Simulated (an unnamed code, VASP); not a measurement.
One calculation of TaN, two programs

```
CELL_PARAMETERS angstrom
2.95018 0.00000 0.00000
-1.47509 2.55493 0.00000
0.00000 0.00000 2.89777
ATOMIC_POSITIONS crystal
Ta 0.33333 0.66667 0.50000
N 0.00000 0.00000 0.00000
```

Alike in both runs: task relaxation of cell and atoms; functional PBE; k mesh 18 × 18 × 14; occupations fermi-dirac, width 0.15 eV; no spin polarisation.

|  | VASP | unnamed code |
| --- | --- | --- |
| version | VASP 6.6.1 | unnamed code |
| potentials or method | VASP PAW PBE potentials, release 64 (Ta_pv, N) | scalar-relativistic, plane waves, PAW |
| plane-wave cutoff (eV) | 600 | 420 |
| valence electrons in the cell | 16 | 18 |

The unnamed code gave:

* gap on the k mesh at the Fermi level, each at its own relaxed structure (eV): none
* relaxed volume (Å³/atom): 10.92
* relaxed length of the cell vector where the two differ most in proportion (Å): 2.897

Task: What did VASP give for the same quantities?

Result: gap on the k mesh at the Fermi level, each at its own relaxed structure (eV): none; relaxed volume (Å³/atom): 10.94; relaxed length of the cell vector where the two differ most in proportion (Å): 2.899.

A gap of «none» marks a metal or a gap that the smearing closes. VASP's potentials hold 16 valence electrons a cell and the unnamed code's 18, so a difference there can come from the potentials and not from the codes.

Spin-orbit coupling is off throughout.

Run times:

- unnamed code: 33 s of wall time on 1 thread of an AMD EPYC 7R43 (Zen 3), started by `dft run input.yaml --threads 1 --pin off --max-ram 3072MiB --backend cpu --events-out ev --progress --plain --runs-dir out`.

Each run was timed once on a shared host, so it is rough. The unnamed code's time covers its whole relaxation, of 4 steps. The unnamed code was a development build. These times show the scale of the cost.
